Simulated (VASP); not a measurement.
# MgSI (P4/mmm) in VASP: a series of runs

MgSI is run at these levels: PBE; tasks: single point, relaxation of cell and atoms.

All numbers are computed with VASP 6.6.1; they aren't measurements. Logs are shortened: lines on timing, memory, paths and dates and some standing lists are left out, and cuts for length are marked.

### 1 The cell of the first run

It takes space group P4/mmm (No. 123, tetragonal). The conventional cell has a = 4.365 Å, b = 4.365 Å, c = 4.427 Å, α = 90.00°, β = 90.00°, γ = 90.00°. Mg (site symmetry 4/mmm) has 4 S at 3.09 Å and 8 I at 3.80 Å within 4.1 Å. S (site symmetry 4/mmm) has 2 I at 2.21 Å within 2.9 Å. I (site symmetry 4/mmm) has 2 S at 2.21 Å within 2.9 Å.

The cell was generated, and may not be a known phase.

### 2 Single point, PBE

INCAR reads:

```
SYSTEM = MgSI
PREC = Accurate
ENCUT = 600
EDIFF = 1E-6
ISMEAR = 0
SIGMA = 0.1
LREAL = .FALSE.
LASPH = .TRUE.
NELM = 120
ALGO = Normal
ISIF = 2
LWAVE = .FALSE.
LCHARG = .FALSE.
GGA = PE
NBANDS = 14
GGA_COMPAT = .FALSE.
```

KPOINTS reads:

```
regular mesh
0
G
  4 4 4
  0 0 0
```

POSCAR reads:

```
MgSI
1.0
    4.3645922700      0.0000000000      0.0000000000
    0.0000000000      4.3645922700      0.0000000000
    0.0000000000      0.0000000000      4.4272009300
Mg S I
1 1 1
Direct
    0.0000000000      0.0000000000      0.0000000000
    0.5000000000      0.5000000000      0.0000000000
    0.5000000000      0.5000000000      0.5000000000
```

Potentials or basis: VASP PAW PBE potentials, release 64 (Mg, S, I).

The run is started by

```
$ cat potpaw_PBE.64/Mg/POTCAR potpaw_PBE.64/S/POTCAR potpaw_PBE.64/I/POTCAR > POTCAR
$ mpirun -np 1 vasp_std > vasp.out
```

OUTCAR:

```text
SYSTEM = MgSI
   PREC = Accurate
   ENCUT = 600
   EDIFF = 1E-6
   ISMEAR = 0
   LREAL = .FALSE.
   LASPH = .TRUE.
   NELM = 120
   ISIF = 2
   GGA = PE

 ion  position               nearest neighbor table
   1  0.000  0.000  0.000-   2 3.09   2 3.09   2 3.09   2 3.09
   2  0.500  0.500  0.000-   3 2.21   3 2.21   1 3.09   1 3.09   1 3.09   1 3.09
   3  0.500  0.500  0.500-   2 2.21   2 2.21

  LATTYP: Found a simple tetragonal cell.
 ALAT       =     4.3645922700
 C/A-ratio  =     1.0143446755

  Lattice vectors:

 A1 = (   4.3645922700,   0.0000000000,   0.0000000000)
 A2 = (   0.0000000000,   4.3645922700,   0.0000000000)
 A3 = (   0.0000000000,   0.0000000000,   4.4272009300)

Analysis of symmetry for initial positions (statically):
=====================================================================
 Subroutine PRICEL returns:
 Original cell was already a primitive cell.

 Routine SETGRP: Setting up the symmetry group for a
 simple tetragonal supercell.

 Subroutine GETGRP returns: Found 16 space group operations
 (whereof 16 operations were pure point group operations)
 out of a pool of 16 trial point group operations.

The static configuration has the point symmetry D_4h.

Analysis of symmetry for dynamics (positions and initial velocities):
=====================================================================
 Subroutine PRICEL returns:
 Original cell was already a primitive cell.

 Routine SETGRP: Setting up the symmetry group for a
 simple tetragonal supercell.

 Subroutine GETGRP returns: Found 16 space group operations
 (whereof 16 operations were pure point group operations)
 out of a pool of 16 trial point group operations.

The dynamic configuration has the point symmetry D_4h.

 Subroutine INISYM returns: Found 16 space group operations
 (whereof 16 operations are pure point group operations),
 and found     1 'primitive' translations

----------------------------------------------------------------------------------------

                                     Primitive cell

  volume of cell :      84.3367

  direct lattice vectors                    reciprocal lattice vectors
     4.364592270  0.000000000  0.000000000     0.229116476  0.000000000  0.000000000
     0.000000000  4.364592270  0.000000000     0.000000000  0.229116476  0.000000000
     0.000000000  0.000000000  4.427200930     0.000000000  0.000000000  0.225876353

  length of vectors
     4.364592270  4.364592270  4.427200930     0.229116476  0.229116476  0.225876353

  position of ions in fractional coordinates (direct lattice)
     0.000000000  0.000000000  0.000000000
     0.500000000  0.500000000  0.000000000
     0.500000000  0.500000000  0.500000000

  ion indices of the primitive-cell ions
   primitive index   ion index
                 1           1
                 2           2
                 3           3

----------------------------------------------------------------------------------------

 KPOINTS: regular mesh

Automatic generation of k-mesh.
 Grid dimensions read from file:
 generate k-points for:    4    4    4

 Generating k-lattice:

  Cartesian coordinates                     Fractional coordinates (reciprocal lattice)
     0.057279119  0.000000000  0.000000000     0.250000000  0.000000000  0.000000000
     0.000000000  0.057279119  0.000000000     0.000000000  0.250000000  0.000000000
     0.000000000  0.000000000  0.056469088     0.000000000  0.000000000  0.250000000

  Length of vectors
     0.057279119  0.057279119  0.056469088

  Shift w.r.t. Gamma in fractional coordinates (k-lattice)
     0.000000000  0.000000000  0.000000000

 Subroutine IBZKPT returns following result:
 ===========================================

 Found     18 irreducible k-points:

 Following reciprocal coordinates:
            Coordinates               Weight
  0.000000  0.000000  0.000000      1.000000
  0.250000  0.000000  0.000000      4.000000
  0.500000  0.000000  0.000000      2.000000
  0.250000  0.250000  0.000000      4.000000
  0.500000  0.250000  0.000000      4.000000
  0.500000  0.500000  0.000000      1.000000
[... 10 lines left out ...]
  0.500000  0.250000  0.500000      4.000000
  0.500000  0.500000  0.500000      1.000000
   k-points           NKPTS =     18   k-points in BZ     NKDIM =     18   number of bands    NBANDS=     14
   number of dos      NEDOS =    301   number of ions     NIONS =      3
   total plane-waves  NPLWV =  46656
   dimension x,y,z NGX =    36 NGY =   36 NGZ =   36
   dimension x,y,z NGXF=    72 NGYF=   72 NGZF=   72
   ions per type =               1   1   1
   NGX,Y,Z   is equivalent  to a cutoff of  13.71, 13.71, 13.52 a.u.
   NGXF,Y,Z  is equivalent  to a cutoff of  27.42, 27.42, 27.04 a.u.
 SYSTEM =  MgSI
   PREC   = accura    normal or accurate (medium, high low for compatibility)
   ISTART =      0    job   : 0-new  1-cont  2-samecut
   ICHARG =      2    charge: 1-file 2-atom 10-const
[... 32 lines left out ...]
   LHFCALC =     F    Hartree Fock is set to
   AEXX    =    0.0000 exact exchange contribution
   IVDW    =     0    specifies the selected vdW correction
   LEPSILON=     F    determine dielectric tensor
   LRPA    =     F    only Hartree local field effects (RPA)
 non-spin polarized calculation
 Gauss-broadening in eV      SIGMA  =   0.10
  energy-cutoff  :      600.00
  volume of cell :       84.34
 maximum number of plane-waves:      2833
 NGX is ok and might be reduce to    36

 number of electron      15.0000001 magnetization

 Free energy of the ion-electron system (eV)
  ---------------------------------------------------
  ext. energy  EPLUGINS =         0.00000000
  ---------------------------------------------------
  free energy    TOTEN  =        -4.15450973 eV

  energy without entropy =       -4.14090849  energy(sigma->0) =       -4.14770911

 E-fermi :   4.4147     XC(G=0):  -8.5044

 val. band max:        4.3564723363   @ k =   0.5000   0.2500   0.2500
 cond. band min:       4.4470646484   @ k =   0.0000   0.0000   0.0000
 fundamental gap:      0.0905923121
 Fermi energy:         4.4147362572

 k-point     1 :       0.0000    0.0000    0.0000
  band No.  band energies     occupation
      1     -12.6672      2.00000
      2      -5.2409      2.00000
      3      -4.9366      2.00000
      4      -0.8771      2.00000
      5      -0.8771      2.00000
      6       2.3501      2.00000
      7       4.4471      0.64753
      8       4.4471      0.64753
      9       6.9874      0.00000
     10       8.8488      0.00000
     11       9.9393      0.00000
     12       9.9393      0.00000
     13      10.7184      0.00000
     14      10.7184      0.00000

 k-point     2 :       0.2500    0.0000    0.0000
  band No.  band energies     occupation
      1     -12.6205      2.00000
      2      -5.1843      2.00000
      3      -4.9069      2.00000
      4      -1.7277      2.00000
      5      -0.7929      2.00000
      6       3.5513      2.00000
      7       3.9079      2.00000
      8       4.5008      0.22330
      9       7.2608      0.00000
     10       7.8353      0.00000
     11       8.4637      0.00000
     12       9.6473      0.00000
     13      10.1431      0.00000
     14      10.9839      0.00000

 k-point     3 :       0.5000    0.0000    0.0000
  band No.  band energies     occupation
      1     -12.5726      2.00000
      2      -5.1254      2.00000
      3      -4.8767      2.00000
      4      -2.3217      2.00000
      5      -0.7039      2.00000
      6       3.4550      2.00000
      7       4.5565      0.04504
      8       5.4883      0.00000
      9       5.4900      0.00000
     10       7.2568      0.00000
     11       7.5753      0.00000
     12      10.3893      0.00000
     13      11.9674      0.00000
     14      12.3082      0.00000
[... 222 lines left out ...]
 k-point    17 :       0.5000    0.2500    0.5000
  band No.  band energies     occupation
      1     -10.7392      2.00000
      2     -10.5702      2.00000
      3      -0.3284      2.00000
      4      -0.1773      2.00000
      5       0.4163      2.00000
      6       0.5566      2.00000
      7       3.8577      2.00000
      8       4.6490      0.00092
      9       5.2325      0.00000
     10       6.4225      0.00000
     11       8.2191      0.00000
     12       9.8236      0.00000
     13      10.4130      0.00000
     14      12.0627      0.00000

 k-point    18 :       0.5000    0.5000    0.5000
  band No.  band energies     occupation
      1     -10.6928      2.00000
      2     -10.5348      2.00000
      3      -0.0590      2.00000
      4      -0.0590      2.00000
      5       0.0238      2.00000
      6       0.0238      2.00000
      7       3.9229      2.00000
      8       4.2665      1.96391
      9       4.7037      0.00004
     10       5.4921      0.00000
     11      10.4394      0.00000
     12      10.4394      0.00000
     13      13.1296      0.00000
     14      13.1518      0.00000

------------------------ aborting loop because EDIFF is reached ----------------------------------------

  FORCE on cell =-STRESS in cart. coord.  units (eV):
  Direction    XX          YY          ZZ          XY          YZ          ZX
  --------------------------------------------------------------------------------------
  -------------------------------------------------------------------------------------
  Total       -2.1800907     -2.1800907     29.3954075      0.0000000      0.0000000     -0.0000000
  in kB      -41.4160378    -41.4160378    558.4360888      0.0000000      0.0000000     -0.0000000
  external PRESSURE =     158.5346711 kB  Pullay stress =       0.0000000 kB

 VOLUME and BASIS-vectors are now :
 -----------------------------------------------------------------------------
  energy-cutoff  :      600.00
  volume of cell :       84.34
      direct lattice vectors                 reciprocal lattice vectors
     4.364592270  0.000000000  0.000000000     0.229116476  0.000000000  0.000000000
     0.000000000  4.364592270  0.000000000     0.000000000  0.229116476  0.000000000
     0.000000000  0.000000000  4.427200930     0.000000000  0.000000000  0.225876353

 POSITION                                       TOTAL-FORCE (eV/Angst)
 -----------------------------------------------------------------------------------
      0.00000      0.00000      0.00000         0.000000      0.000000      0.000000
      2.18230      2.18230      0.00000         0.000000      0.000000      0.000000
      2.18230      2.18230      2.21360         0.000000      0.000000      0.000000
 -----------------------------------------------------------------------------------
    total drift:                                0.000000      0.000000     -0.000000

  FREE ENERGIE OF THE ION-ELECTRON SYSTEM (eV)
  ---------------------------------------------------
  free  energy   TOTEN  =        -4.1545097349 eV

  energy  without entropy=       -4.1409084905  energy(sigma->0) =       -4.14770911
```

Wall time 38 s (1 thread of Intel Xeon 8481C, shared host); peak memory 0.22 GiB.

What came out:

- Free energy: -4.1545 eV
- Pressure: 15.9 GPa
- Band gap on the k mesh: zero (an odd number of electrons rules out a gap without spin polarisation)

Stress tensor (GPa, compression positive):
```
-4.14  0.00  0.00
 0.00 -4.14  0.00
 0.00  0.00 55.84
```

Levels at points of the mesh, in eV from the Fermi level:
| k point | band 4 | band 5 | band 6 | band 7 | band 8 | band 9 | band 10 | band 11 | band 12 | band 13 |
| --- | --- | --- | --- | --- | --- | --- | --- | --- | --- | --- |
| (0.00, 0.00, 0.00) | -5.29 | -5.29 | -2.06 | 0.03 | 0.03 | 2.57 | 4.43 | 5.52 | 5.52 | 6.30 |
| (0.50, 0.00, 0.00) | -6.74 | -5.12 | -0.96 | 0.14 | 1.07 | 1.08 | 2.84 | 3.16 | 5.97 | 7.55 |
| (0.50, 0.50, 0.00) | -6.28 | -6.28 | -1.47 | -0.72 | -0.72 | 3.96 | 3.96 | 5.39 | 5.47 | 5.47 |
| (0.00, 0.00, 0.50) | -3.55 | -3.36 | -3.36 | -1.01 | -1.00 | 0.27 | 1.26 | 3.99 | 4.89 | 7.09 |
| (0.50, 0.00, 0.50) | -4.77 | -3.39 | -3.18 | -0.66 | 0.15 | 2.29 | 2.30 | 3.49 | 4.19 | 4.23 |
| (0.50, 0.50, 0.50) | -4.47 | -4.39 | -4.39 | -0.49 | -0.15 | 0.29 | 1.08 | 6.02 | 6.02 | 8.71 |

Caveat: the stress differs along the axes, from -4 to 56 GPa; spin-orbit coupling is left out, which moves the levels of the heavy elements; an odd number of electrons without spin polarisation forces a metal; a magnetic or distorted state may lie lower.

### 3 Relaxation of cell and atoms, PBE

This run uses another cell than the first one, of 37.33 Å³/atom.

INCAR reads:

```
PREC = Accurate
ENCUT = 600
EDIFF = 1E-7
ISMEAR = 0
SIGMA = 0.1
LREAL = F
LASPH = T
NELM = 120
ALGO = Normal
ISIF = 3
LWAVE = F
LCHARG = F
GGA = PE
IBRION = 2
NSW = 90
EDIFFG = -0.04
GGA_COMPAT = F
NELMIN = 4
```

KPOINTS reads:

```
regular mesh
0
Gamma
  6 6 2
```

POSCAR reads:

```
MgSI
1.0
    3.4297397399      0.0000000000      0.0000000000
    0.0000000000      3.4297397399      0.0000000000
    0.0000000000      0.0000000000      9.5213825001
Mg S I
1 1 1
Direct
    0.0000000000      0.0000000000      0.0000000000
    0.5000000000      0.5000000000      0.0000000000
    0.5000000000      0.5000000000      0.5000000000
```

Potentials or basis: VASP PAW PBE potentials, release 64 (Mg, S, I).

The run is started by

```
$ cat potpaw_PBE.64/Mg/POTCAR potpaw_PBE.64/S/POTCAR potpaw_PBE.64/I/POTCAR > POTCAR
$ mpirun -np 1 vasp_std > vasp.out
```

Run time: 66 s. Hardware: 1 thread of Intel Xeon 8481C, shared host; peak memory 0.28 GiB.

It converged, with:

```yaml
Free_energy: -9.0439 eV
Relaxed_volume: 37.86 Å³/atom
Relaxed_cell: a = 3.454 Å, b = 3.454 Å, c = 9.522 Å, α = 90.00°, β = 90.00°, γ = 90.00°
Space_group_after_relaxing_to_0.1_Å: P4/mmm (No. 123)
Energy_gained_by_relaxing: 1.4 meV/atom
Ionic_steps: 3
Pressure_after_relaxing: 0.0 GPa
Band_gap_on_the_k_mesh: zero (an odd number of electrons rules out a gap without spin polarisation)
```

Step by step:
```
step  energy change (eV)  largest force (eV/Å)  pressure (GPa)  volume (Å³)
   1              0.0000                0.0000            0.58       112.00
   2             -0.0035                0.0000           -0.23       114.22
   3             -0.0042                0.0000           -0.01       113.57
```

Final structure:
```
Mg S I
1.0
     3.45361    0.00000    0.00000
     0.00000    3.45361    0.00000
     0.00000    0.00000    9.52160
Mg S I
1 1 1
Direct
  0.00000 0.00000 0.00000
  0.50000 0.50000 0.00000
  0.50000 0.50000 0.50000
```

Levels at points of the mesh, in eV from the Fermi level:
```tsv
k point	band 3	band 4	band 5	band 6	band 7	band 8	band 9	band 10	band 11
(0.00, 0.00, 0.00)	-2.29	-1.46	-0.44	-0.44	0.83	0.83	3.18	5.74	5.91
(0.50, 0.00, 0.00)	-4.31	-3.55	-1.20	-0.59	-0.06	1.48	3.97	6.33	6.76
(0.50, 0.50, 0.00)	-3.26	-3.26	-2.67	-2.67	-0.32	0.14	2.78	5.15	6.52
(0.00, 0.00, 0.50)	-2.00	-1.83	-0.44	-0.44	0.83	0.83	3.57	5.34	5.91
(0.50, 0.00, 0.50)	-4.30	-3.56	-1.03	-0.81	-0.06	1.48	4.22	5.53	6.55
(0.50, 0.50, 0.50)	-3.26	-3.26	-2.67	-2.67	-0.19	0.00	2.78	5.08	6.80
```

Caveat: spin-orbit coupling is left out, which moves the levels of the heavy elements; this functional lacks dispersion, which binds layers or chains, so the pressure and a relaxed spacing across them are unreliable; an odd number of electrons without spin polarisation forces a metal; a magnetic or distorted state may lie lower.

### 4 Single point, PBE

This run uses another cell than the first one, of 37.70 Å³/atom.

INCAR reads:

```
SYSTEM = MgSI
ALGO = Normal ; EDIFF = 1E-6
ENCUT = 600 ; GGA = PE
GGA_COMPAT = .FALSE. ; ISIF = 2
ISMEAR = 0 ; LASPH = .TRUE.
LCHARG = .FALSE. ; LREAL = .FALSE.
LWAVE = .FALSE. ; NBANDS = 14
NELM = 120 ; PREC = Accurate
SIGMA = 0.1
```

KPOINTS reads:

```
k-points
0
G
  6 6 2
  0 0 0
```

POSCAR reads:

```
MgSI
1.0
    3.4462659329      0.0000000000      0.0000000000
    0.0000000000      3.4462659329      0.0000000000
    0.0000000000      0.0000000000      9.5224667937
Mg S I
1 1 1
Direct
    0.0000000000      0.0000000000      0.0000000000
    0.5000000000      0.5000000000      0.0000000000
    0.5000000000      0.5000000000      0.5000000000
```

The run is started by

```
$ cat potpaw_PBE.64/Mg/POTCAR potpaw_PBE.64/S/POTCAR potpaw_PBE.64/I/POTCAR > POTCAR
$ mpirun -np 1 vasp_std > vasp.out
```

Run time: 82 s. Hardware: 1 thread of Intel Xeon (Emerald Rapids), shared host; peak memory 0.26 GiB.

It converged, with:

| Quantity | Value |
| --- | --- |
| Free energy | -9.0436 eV |
| Pressure | 0.2 GPa |
| Band gap on the k mesh | zero (an odd number of electrons rules out a gap without spin polarisation) |

Stress tensor (GPa, compression positive):
```
 0.26  0.00  0.00
 0.00  0.26  0.00
 0.00  0.00 -0.01
```

Levels at points of the mesh, in eV from the Fermi level:
```csv
k point,band 3,band 4,band 5,band 6,band 7,band 8,band 9,band 10,band 11,band 12
"(0.00, 0.00, 0.00)",-2.31,-1.48,-0.44,-0.44,0.84,0.84,3.20,5.76,5.90,6.69
"(0.50, 0.00, 0.00)",-4.33,-3.59,-1.21,-0.61,-0.06,1.50,3.97,6.35,6.75,6.84
"(0.50, 0.50, 0.00)",-3.28,-3.28,-2.69,-2.69,-0.32,0.14,2.79,5.13,6.52,6.52
"(0.00, 0.00, 0.50)",-2.02,-1.85,-0.44,-0.44,0.84,0.84,3.60,5.34,5.90,6.84
"(0.50, 0.00, 0.50)",-4.33,-3.59,-1.04,-0.82,-0.06,1.50,4.21,5.52,6.57,8.12
"(0.50, 0.50, 0.50)",-3.28,-3.28,-2.69,-2.69,-0.19,0.00,2.80,5.06,6.79,6.79
```

Caveat: spin-orbit coupling is left out, which moves the levels of the heavy elements; this functional lacks dispersion, which binds layers or chains, so the pressure and a relaxed spacing across them are unreliable; an odd number of electrons without spin polarisation forces a metal; a magnetic or distorted state may lie lower.

### 5 Summary

| task | cell | k mesh | gap on the mesh (eV) | pressure (GPa) |
| --- | --- | --- | --- | --- |
| single point | a = 4.365, b = 4.365, c = 4.427 Å, 3 atoms | 4 × 4 × 4 | none | 15.9 |
| relaxation of cell and atoms | relaxed from a = 3.430, b = 3.430, c = 9.521 Å, 3 atoms | 6 × 6 × 2 | none | 0.0 |
| single point | a = 3.446, b = 3.446, c = 9.522 Å, 3 atoms | 6 × 6 × 2 | none | 0.2 |

Alike in all rows: level PBE; potentials or basis VASP PAW PBE potentials, release 64 (Mg, S, I); no spin polarisation; cutoff (eV) 600; smearing gaussian 0.1 eV.

Caveats: spin-orbit coupling is left out, which moves the levels of the heavy elements; an odd number of electrons without spin polarisation forces a metal; a magnetic or distorted state may lie lower; this functional lacks dispersion, which binds layers or chains, so the pressure and a relaxed spacing across them are unreliable (at least some runs); the stress differs along the axes, from -4 to 56 GPa (at least some runs).

Total energies depend on the potentials used, so only differences within one code and one set of settings carry meaning.

The gap in the log of VASP goes by the Fermi energy; the results here count the filled bands.